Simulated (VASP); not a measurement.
# SiC (P1) in VASP: settings compared

The runs below take SiC through single point, with PBE, r2SCAN.

Program: VASP 6.6.1. These are calculated values, not measurements. Logs are shortened: lines on timing, memory, paths and dates and some standing lists are left out, and cuts for length are marked.

**1. The cell of the first run**

The typed cell holds 54 atoms: a = 9.236 Å, b = 9.236 Å, c = 9.236 Å, α = 60.00°, β = 60.00°, γ = 60.00°.

**2. Single point, PBE**

File INCAR:

```
SYSTEM = SiC
PREC = Accurate ; ENCUT = 600
EDIFF = 1E-6 ; ISMEAR = 0
SIGMA = 0.01 ; LREAL = Auto
LASPH = .TRUE. ; NELM = 120
ALGO = Normal ; ISIF = 2
LWAVE = .FALSE. ; LCHARG = .TRUE.
GGA = PE ; LVHAR = .TRUE.
NBANDS = 141 ; GGA_COMPAT = .FALSE.
KPAR = 4
```

File KPOINTS:

```
Automatic mesh
0
G
  3 3 3
  0 0 0
```

File POSCAR:

```
SiC
1.0
    0.0000000000      6.5309910000      6.5309910000
    6.5309910000      0.0000000000      6.5309910000
    6.5309910000      6.5309910000      0.0000000000
Si C
27 27
Direct
    0.0837430000      0.0887470000      0.0793000000
    0.0915610000      0.0840160000      0.4164810000
    0.0858800000      0.0791160000      0.7484120000
    0.0762880000      0.4156330000      0.0825870000
    0.0829890000      0.4176980000      0.4199190000
    0.0811520000      0.4071530000      0.7438530000
    0.0847530000      0.7486470000      0.0853230000
    0.0807690000      0.7473820000      0.4123950000
    0.0752370000      0.7452630000      0.7458720000
    0.4154400000      0.0810590000      0.0905050000
    0.4159940000      0.0804280000      0.4194400000
    0.4246360000      0.0729170000      0.7566050000
    0.4146490000      0.4237980000      0.0842410000
    0.4159020000      0.4128600000      0.4255810000
    0.4160320000      0.4182800000      0.7491140000
    0.4147270000      0.7483850000      0.0917370000
    0.4200270000      0.7474490000      0.4115810000
    0.4110540000      0.7478080000      0.7547970000
    0.7502840000      0.0869880000      0.0885380000
    0.7450860000      0.0862310000      0.4226090000
    0.7466190000      0.0798520000      0.7482640000
    0.7515160000      0.4168790000      0.0783420000
    0.7468230000      0.4145750000      0.4142050000
    0.7486880000      0.4206710000      0.7501410000
    0.7488690000      0.7528570000      0.0843940000
    0.7493570000      0.7480990000      0.4149610000
    0.7516240000      0.7479210000      0.7467470000
    0.0042980000     -0.0011220000     -0.0011330000
    0.0031590000      0.0048800000      0.3332000000
   -0.0018970000     -0.0057700000      0.6601340000
   -0.0013870000      0.3336330000     -0.0057840000
   -0.0036650000      0.3316020000      0.3246060000
    0.0047700000      0.3237990000      0.6701250000
    0.0022840000      0.6711940000     -0.0009980000
   -0.0001950000      0.6632640000      0.3379610000
   -0.0090640000      0.6749050000      0.6562370000
    0.3247350000      0.0046420000     -0.0031680000
    0.3284060000     -0.0003420000      0.3348640000
    0.3374390000     -0.0020940000      0.6679870000
    0.3324000000      0.3323460000     -0.0008660000
    0.3250570000      0.3177180000      0.3328010000
    0.3326920000      0.3347730000      0.6708610000
    0.3356290000      0.6623990000      0.0100640000
    0.3346250000      0.6630630000      0.3287530000
    0.3314560000      0.6603900000      0.6695630000
    0.6659360000     -0.0006270000     -0.0001970000
    0.6674190000     -0.0010280000      0.3322080000
    0.6630200000     -0.0018940000      0.6598360000
    0.6567130000      0.3333000000      0.0047810000
    0.6694960000      0.3293670000      0.3376030000
    0.6656650000      0.3269320000      0.6636910000
    0.6636490000      0.6684410000      0.0042760000
    0.6701770000      0.6689980000      0.3293070000
    0.6720350000      0.6702230000      0.6635270000
```

Potentials or basis: VASP PAW PBE potentials, release 64 (Si, C).

Command:

```sh
$ cat potpaw_PBE.64/Si/POTCAR potpaw_PBE.64/C/POTCAR > POTCAR
$ mpirun -np 4 vasp_std > vasp.out
```

OUTCAR:

```text
SYSTEM = SiC
   PREC = Accurate
   ENCUT = 600
   EDIFF = 1E-6
   ISMEAR = 0
   LREAL = Auto
   LASPH = .TRUE.
   NELM = 120
   ISIF = 2
   GGA = PE

 ion  position               nearest neighbor table
   1  0.084  0.089  0.079-  37 1.82  31 1.85  28 1.88  29 1.92   4 3.00   6 3.02  19 3.05  22 3.05
                            12 3.07  10 3.08   3 3.09  16 3.10   7 3.11   8 3.12   2 3.13
   2  0.092  0.084  0.416-  38 1.79  30 1.85  32 1.88  29 1.89  11 2.99  10 3.00   3 3.02   5 3.06
                            17 3.07   4 3.08   9 3.09  23 3.12  21 3.13   1 3.13
   3  0.086  0.079  0.748-  33 1.85  28 1.89  39 1.90  30 1.97   6 2.99   2 3.02  18 3.03  11 3.04
                             5 3.08   7 3.08   1 3.09  19 3.12  21 3.13  24 3.13  12 3.14   9 3.15
   4  0.076  0.416  0.083-  32 1.83  31 1.87  34 1.93  40 1.93   1 3.00  22 3.01  23 3.05  25 3.07
                             2 3.08   9 3.08  15 3.11  10 3.11   7 3.13   6 3.15
   5  0.083  0.418  0.420-  41 1.84  35 1.85  33 1.89  32 2.02   6 2.94   8 3.00   2 3.06  26 3.07
                            24 3.07   7 3.07  14 3.08   3 3.08  13 3.08  11 3.10  23 3.15
   6  0.081  0.407  0.744-  33 1.76  31 1.89  42 1.91  36 2.02   5 2.94  24 2.98   3 2.99  14 3.02
                             1 3.02  22 3.07  27 3.10   8 3.10   9 3.11  12 3.13   4 3.15
   7  0.085  0.749  0.085-  34 1.86  28 1.89  43 1.89  35 1.91   8 3.00  13 3.02  18 3.03  26 3.07
                             5 3.07  16 3.08   3 3.08  25 3.09  19 3.11   1 3.11   4 3.13
   8  0.081  0.747  0.412-  35 1.81  36 1.84  44 1.91  29 1.95   7 3.00   5 3.00  16 3.03   9 3.05
                            26 3.05  27 3.06  14 3.10   6 3.10   1 3.12  20 3.12  17 3.13
   9  0.075  0.745  0.746-  36 1.84  30 1.88  34 1.92  45 1.93  27 2.97   8 3.05  21 3.06  25 3.07
[... 62 lines left out ...]
  53  0.670  0.669  0.329-  26 1.84  25 1.85  17 1.89  23 1.92
  54  0.672  0.670  0.664-  27 1.81  26 1.88  24 1.88  18 1.97

  LATTYP: Found a face centered cubic cell.
 ALAT       =    13.0619820000

  Lattice vectors:

 A1 = (   0.0000000000,   6.5309910000,   6.5309910000)
 A2 = (   6.5309910000,   0.0000000000,   6.5309910000)
 A3 = (   6.5309910000,   6.5309910000,   0.0000000000)

Analysis of symmetry for initial positions (statically):
=====================================================================
 Subroutine PRICEL returns:
 Original cell was already a primitive cell.

 Routine SETGRP: Setting up the symmetry group for a
 face centered cubic supercell.

 Subroutine GETGRP returns: Found  1 space group operations
 (whereof  1 operations were pure point group operations)
 out of a pool of 48 trial point group operations.

The static configuration has the point symmetry C_1 .

Analysis of symmetry for dynamics (positions and initial velocities):
=====================================================================
 Subroutine PRICEL returns:
 Original cell was already a primitive cell.
[... 215 lines left out ...]
   EFERMI =   0.00;   METHOD = LEGACY
   ISMEAR =     0;   SIGMA  =   0.01  broadening in eV -4-tet -1-fermi 0-gaus
   EFERMI_NEDOS =   21; number of points for ismear=-14 and -15
   IALGO  =     38    algorithm
   IMIX   =      4    mixing-type and parameters
     AMIX     =   0.40;   BMIX     =  1.00
     AMIX_MAG =   1.60;   BMIX_MAG =  1.00
  volume/ion in A,a.u.               =      10.32        69.63
  Fermi-wavevector in a.u.,A,eV,Ry     =   1.193723  2.255810 19.387966  1.424975
  Thomas-Fermi vector in A             =   2.329731
   LORBIT       =      0    0 simple, 1 ext, 2 COOP (PROOUT), +10 PAW based schemes
   GGA     = PE    functional components
   LHFCALC =     F    Hartree Fock is set to
   AEXX    =    0.0000 exact exchange contribution
   IVDW    =     0    specifies the selected vdW correction
   LEPSILON=     F    determine dielectric tensor
   LRPA    =     F    only Hartree local field effects (RPA)
 non-spin polarized calculation
 Gauss-broadening in eV      SIGMA  =   0.01
  energy-cutoff  :      600.00
  volume of cell :      557.14
 maximum number of plane-waves:     18643
 NGX is ok and might be reduce to    80

 number of electron     215.9999999 magnetization

 Free energy of the ion-electron system (eV)
  ---------------------------------------------------
  ext. energy  EPLUGINS =         0.00000000
  ---------------------------------------------------
  free energy    TOTEN  =      -403.68684839 eV

  energy without entropy =     -403.68684839  energy(sigma->0) =     -403.68684839

 E-fermi :   8.4133     XC(G=0): -11.3686

 val. band max:        8.3286097465   @ k =   0.0000   0.0000   0.0000
 cond. band min:       9.6061152074   @ k =   0.0000   0.3333   0.3333
 fundamental gap:      1.2775054609
 Fermi energy:         8.4132949985

 k-point     1 :       0.0000    0.0000    0.0000
  band No.  band energies     occupation
      1      -7.3244      2.00000
      2      -5.4743      2.00000
      3      -5.4083      2.00000
      4      -5.3473      2.00000
      5      -5.2791      2.00000
      6      -5.2398      2.00000
[... 1711 lines left out ...]
    119      13.1404      0.00000
    120      13.2383      0.00000
 [bands above 120 left out]

------------------------ aborting loop because EDIFF is reached ----------------------------------------

  FORCE on cell =-STRESS in cart. coord.  units (eV):
  Direction    XX          YY          ZZ          XY          YZ          ZX
  --------------------------------------------------------------------------------------
  -------------------------------------------------------------------------------------
  Total       17.7832435     16.8314368     17.3921905      0.4071315     -1.2192181     -1.0319433
  in kB       51.1392444     48.4021353     50.0146937      1.1707875     -3.5061034     -2.9675575
  external PRESSURE =      49.8520245 kB  Pullay stress =       0.0000000 kB

 VOLUME and BASIS-vectors are now :
 -----------------------------------------------------------------------------
  energy-cutoff  :      600.00
  volume of cell :      557.14
      direct lattice vectors                 reciprocal lattice vectors
     0.000000000  6.530991000  6.530991000    -0.076558060  0.076558060  0.076558060
     6.530991000  0.000000000  6.530991000     0.076558060 -0.076558060  0.076558060
     6.530991000  6.530991000  0.000000000     0.076558060  0.076558060 -0.076558060

 POSITION                                       TOTAL-FORCE (eV/Angst)
 -----------------------------------------------------------------------------------
      1.09751      1.06483      1.12653         0.343718      0.313456     -1.301002
      3.26874      3.31802      1.14669         0.069835     -2.061909     -1.605409
      5.40458      5.44875      1.07759        -0.576970      0.222790     -1.002460
      3.25387      1.03761      3.21273        -0.306804      0.358398      1.696205
      5.47047      3.28449      3.26998        -1.497706     -1.073525     -1.271351
      7.51721      5.38810      3.18912         2.223865      1.459000      2.236909
[... 46 lines left out ...]
      6.51992      6.52762      8.74614        -0.035464      0.048190     -1.249673
      8.71071      8.72254      8.76627        -0.433971     -0.881786     -2.010417
 -----------------------------------------------------------------------------------
    total drift:                               -0.008099      0.005758      0.007553

  FREE ENERGIE OF THE ION-ELECTRON SYSTEM (eV)
  ---------------------------------------------------
  free  energy   TOTEN  =      -403.6868483944 eV

  energy  without entropy=     -403.6868483944  energy(sigma->0) =     -403.68684839
```

Run time: 22 min. Hardware: 4 MPI ranks of Intel Xeon Platinum 8275CL at 3.00GHz (Skylake/Cascade Lake), shared host; peak memory 1.5 GiB.

Results:

| Quantity | Value |
| --- | --- |
| Free energy | -403.6868 eV |
| Pressure | 5.0 GPa |
| Largest force | 3.655 eV/Å |
| Band gap on the k mesh | 1.28 eV |

Forces in eV/Å, atoms in the order of the input:
```
Si   0.344  0.313 -1.301
Si   0.070 -2.062 -1.605
Si  -0.577  0.223 -1.002
Si  -0.307  0.358  1.696
Si  -1.498 -1.074 -1.271
Si   2.224  1.459  2.237
Si   0.035 -0.049  0.108
Si   1.292  0.104  1.861
Si   0.575  1.258  1.143
Si  -0.591 -1.423  0.657
Si  -0.975  0.441 -0.459
Si   0.763 -2.332  0.047
Si  -1.200 -0.157 -2.515
Si  -1.382 -0.873 -0.267
Si  -0.070  0.872 -0.829
Si  -0.748 -1.372  1.150
Si   0.936  0.199 -0.573
Si  -0.333  0.433  0.490
Si  -1.627 -0.763 -0.489
Si  -2.278 -0.132  0.893
Si   0.040  0.376  0.263
Si   0.880  0.205 -0.694
Si   0.460  1.032  0.917
Si  -0.953 -0.157 -1.080
Si  -0.693  0.054  0.590
Si   0.596  0.340  0.627
Si   1.416 -0.123 -0.290
C    0.430 -0.395 -0.396
C   -0.858 -0.579 -0.906
C    1.366  1.037  0.563
C    0.222 -0.593  0.261
C    1.838  1.423  0.330
C   -0.384 -2.137 -0.848
C   -0.829 -0.705 -1.148
C   -0.684 -1.082 -0.148
C   -1.181  2.136 -0.837
C   -0.050  2.678  0.387
C   -0.888  1.837  0.604
C   -0.061 -0.301 -0.670
C    0.590  0.019  0.173
C    2.193  0.809  2.810
C   -0.909 -0.369 -1.049
C    0.036 -1.583  0.595
C    1.298  1.111 -0.888
C    0.379 -0.925  0.993
C    0.436  0.113  0.297
C    0.595  0.417 -0.093
C    0.972  2.146 -0.061
C   -0.405  0.576  1.759
C   -0.325 -2.133 -0.364
C    1.122  0.350  1.156
C   -0.836 -0.166  0.439
C   -0.035  0.048 -1.250
C   -0.434 -0.882 -2.010
```

Stress tensor (GPa, compression positive):
```
 5.11  0.12 -0.30
 0.12  4.84 -0.35
-0.30 -0.35  5.00
```

Caveat: the cell stands under pressure; forces of over 1 eV/Å act on the atoms, so gaps and moduli don't describe the material at rest.

**3. Single point, r2SCAN**

POSCAR is that of step 2.

File INCAR.step1:

```
  ALGO = Normal
  EDIFF = 1E-5
  ENCUT = 660
  GGA = PE
  GGA_COMPAT = F
  ISMEAR = 0
  KPAR = 4
  LASPH = T
  LCHARG = F
  LREAL = Auto
  LWAVE = T
  NBANDS = 141
  NELM = 120
  PREC = Accurate
  SIGMA = 0.01
```

File INCAR.step2:

```
  ALGO = Normal
  EDIFF = 1E-6
  ENCUT = 660
  GGA_COMPAT = F
  ISIF = 2
  ISMEAR = 0
  ISTART = 1
  KPAR = 4
  LASPH = T
  LCHARG = F
  LMIXTAU = T
  LREAL = Auto
  LWAVE = F
  METAGGA = R2SCAN
  NBANDS = 141
  NELM = 120
  PREC = Accurate
  SIGMA = 0.01
```

File KPOINTS:

```
k-points
0
Gamma
  3 3 3
```

Potentials or basis: VASP PAW PBE potentials, release 64 (Si, C).

Command:

```sh
$ cat potpaw_PBE.64/Si/POTCAR potpaw_PBE.64/C/POTCAR > POTCAR
$ cp INCAR.step1 INCAR
$ mpirun -np 4 vasp_std > vasp.out
$ cp INCAR.step2 INCAR
$ mpirun -np 4 vasp_std > vasp.out
```

Run time: 61 min. Hardware: 4 MPI ranks of Intel Xeon Platinum 8259CL at 2.50GHz (Skylake/Cascade Lake), shared host; peak memory 1.8 GiB.

Results (log left out):

- Free energy: -518.9741 eV
- Pressure: 1.3 GPa
- Largest force: 3.798 eV/Å
- Band gap on the k mesh: 1.64 eV

Forces in eV/Å, atoms in the order of the input:
```
Si   0.312  0.336 -1.310
Si   0.014 -2.158 -1.698
Si  -0.541  0.250 -1.012
Si  -0.306  0.416  1.728
Si  -1.582 -1.094 -1.281
Si   2.265  1.528  2.247
Si   0.020 -0.066  0.106
Si   1.356  0.099  1.866
Si   0.606  1.278  1.216
Si  -0.577 -1.478  0.700
Si  -0.977  0.399 -0.452
Si   0.769 -2.402  0.024
Si  -1.243 -0.149 -2.590
Si  -1.386 -0.864 -0.242
Si  -0.064  0.869 -0.886
Si  -0.799 -1.403  1.116
Si   0.990  0.193 -0.587
Si  -0.334  0.429  0.536
Si  -1.660 -0.800 -0.530
Si  -2.304 -0.121  0.904
Si   0.057  0.388  0.315
Si   0.914  0.222 -0.707
Si   0.404  1.078  0.918
Si  -0.987 -0.154 -1.119
Si  -0.689  0.068  0.603
Si   0.615  0.349  0.655
Si   1.395 -0.184 -0.261
C    0.457 -0.408 -0.411
C   -0.914 -0.616 -0.945
C    1.406  1.071  0.607
C    0.239 -0.602  0.240
C    1.887  1.465  0.336
C   -0.351 -2.169 -0.797
C   -0.853 -0.744 -1.220
C   -0.700 -1.085 -0.126
C   -1.170  2.212 -0.858
C   -0.072  2.761  0.412
C   -0.904  1.862  0.621
C   -0.085 -0.330 -0.721
C    0.592  0.010  0.183
C    2.295  0.859  2.901
C   -0.966 -0.427 -1.042
C    0.005 -1.622  0.574
C    1.320  1.132 -0.866
C    0.361 -0.915  1.017
C    0.427  0.112  0.258
C    0.601  0.404 -0.087
C    1.046  2.201 -0.056
C   -0.399  0.620  1.840
C   -0.301 -2.160 -0.386
C    1.160  0.337  1.189
C   -0.867 -0.165  0.447
C   -0.020  0.034 -1.287
C   -0.465 -0.865 -2.084
```

Stress tensor (GPa, compression positive):
```
 1.42  0.14 -0.24
 0.14  1.15 -0.28
-0.24 -0.28  1.30
```

Levels at points of the mesh, in eV from the valence-band top:
| k point | band 105 | band 106 | band 107 | band 108 | band 109 | band 110 | band 111 | band 112 |
| --- | --- | --- | --- | --- | --- | --- | --- | --- |
| (0.00, 0.00, 0.00) | -0.71 | -0.22 | -0.17 | 0.00 | 2.61 | 2.73 | 2.82 | 2.83 |

Caveat: the PAW data sets were made with another functional, which shifts forces and pressure a little. A k mesh can miss the band edges.

**4. Single point, r2SCAN**

POSCAR is that of step 3.

File INCAR.step1:

```
SYSTEM = SiC
ALGO     = Normal         ! electronic algorithm
EDIFF    = 1E-5           ! SCF threshold, eV
ENCUT    = 660            ! plane-wave cutoff, eV
GGA      = PE             ! functional
GGA_COMPAT= .False.      
ISMEAR   = 0              ! smearing method
KPAR     = 4            
LASPH    = .True.         ! aspherical terms in the spheres
LCHARG   = .False.        ! write CHGCAR
LREAL    = Auto         
LWAVE    = .True.         ! write WAVECAR
NBANDS   = 141            ! bands
NELM     = 120            ! most SCF steps
PREC     = Accurate       ! precision mode
SIGMA    = 0.01           ! smearing width, eV
```

File INCAR.step2:

```
SYSTEM = SiC
ALGO     = Normal         ! electronic algorithm
EDIFF    = 1E-6           ! SCF threshold, eV
ENCUT    = 660            ! plane-wave cutoff, eV
GGA_COMPAT= .False.      
ISIF     = 2              ! what is computed and relaxed
ISMEAR   = 0              ! smearing method
ISTART   = 1            
KPAR     = 4            
LASPH    = .True.         ! aspherical terms in the spheres
LCHARG   = .True.         ! write CHGCAR
LMIXTAU  = .True.       
LREAL    = Auto         
LVHAR    = .True.       
LWAVE    = .False.        ! write WAVECAR
METAGGA  = R2SCAN         ! meta-GGA
NBANDS   = 141            ! bands
NELM     = 120            ! most SCF steps
PREC     = Accurate       ! precision mode
SIGMA    = 0.01           ! smearing width, eV
```

File KPOINTS:

```
k-points
0
Gamma
  3 3 3
  0 0 0
```

Command:

```sh
$ cat potpaw_PBE.64/Si/POTCAR potpaw_PBE.64/C/POTCAR > POTCAR
$ cp INCAR.step1 INCAR
$ mpirun -np 4 vasp_std > vasp.out
$ cp INCAR.step2 INCAR
$ mpirun -np 4 vasp_std > vasp.out
```

Wall time 43 min (4 MPI ranks of Intel Xeon 6975P-C (Granite Rapids), shared host); peak memory 1.8 GiB.

The run converged. Its results:

```
Free energy            : -518.9741 eV
Pressure               : 1.3 GPa
Largest force          : 3.798 eV/Å
Band gap on the k mesh : 1.64 eV
```

Forces in eV/Å, atoms in the order of the input:
```
Si   0.312  0.336 -1.310
Si   0.014 -2.158 -1.698
Si  -0.541  0.250 -1.012
Si  -0.306  0.416  1.728
Si  -1.582 -1.094 -1.281
Si   2.265  1.528  2.247
Si   0.020 -0.066  0.106
Si   1.356  0.099  1.866
Si   0.606  1.278  1.216
Si  -0.577 -1.478  0.700
Si  -0.977  0.399 -0.452
Si   0.769 -2.402  0.024
Si  -1.243 -0.149 -2.590
Si  -1.386 -0.864 -0.242
Si  -0.064  0.869 -0.886
Si  -0.799 -1.403  1.116
Si   0.990  0.193 -0.587
Si  -0.334  0.429  0.536
Si  -1.660 -0.800 -0.530
Si  -2.304 -0.121  0.904
Si   0.057  0.388  0.315
Si   0.914  0.222 -0.707
Si   0.404  1.078  0.918
Si  -0.987 -0.154 -1.119
Si  -0.689  0.068  0.603
Si   0.615  0.349  0.655
Si   1.395 -0.184 -0.261
C    0.457 -0.408 -0.411
C   -0.914 -0.616 -0.945
C    1.406  1.071  0.607
C    0.239 -0.602  0.240
C    1.887  1.465  0.336
C   -0.351 -2.169 -0.797
C   -0.853 -0.744 -1.220
C   -0.700 -1.085 -0.126
C   -1.170  2.212 -0.858
C   -0.072  2.761  0.412
C   -0.904  1.862  0.621
C   -0.085 -0.330 -0.721
C    0.592  0.010  0.183
C    2.295  0.859  2.901
C   -0.966 -0.427 -1.042
C    0.005 -1.622  0.574
C    1.320  1.132 -0.866
C    0.361 -0.915  1.017
C    0.427  0.112  0.258
C    0.601  0.404 -0.087
C    1.046  2.201 -0.056
C   -0.399  0.620  1.840
C   -0.301 -2.160 -0.386
C    1.160  0.337  1.189
C   -0.867 -0.165  0.447
C   -0.020  0.034 -1.287
C   -0.465 -0.865 -2.084
```

Stress tensor (GPa, compression positive):
```
 1.42  0.14 -0.24
 0.14  1.15 -0.28
-0.24 -0.28  1.30
```

Levels at points of the mesh, in eV from the valence-band top:
```csv
k point,band 105,band 106,band 107,band 108,band 109,band 110,band 111,band 112
"(0.00, 0.00, 0.00)",-0.71,-0.22,-0.17,0.00,2.61,2.73,2.82,2.83
```

Caveat: the PAW data sets were made with another functional, which shifts forces and pressure a little.
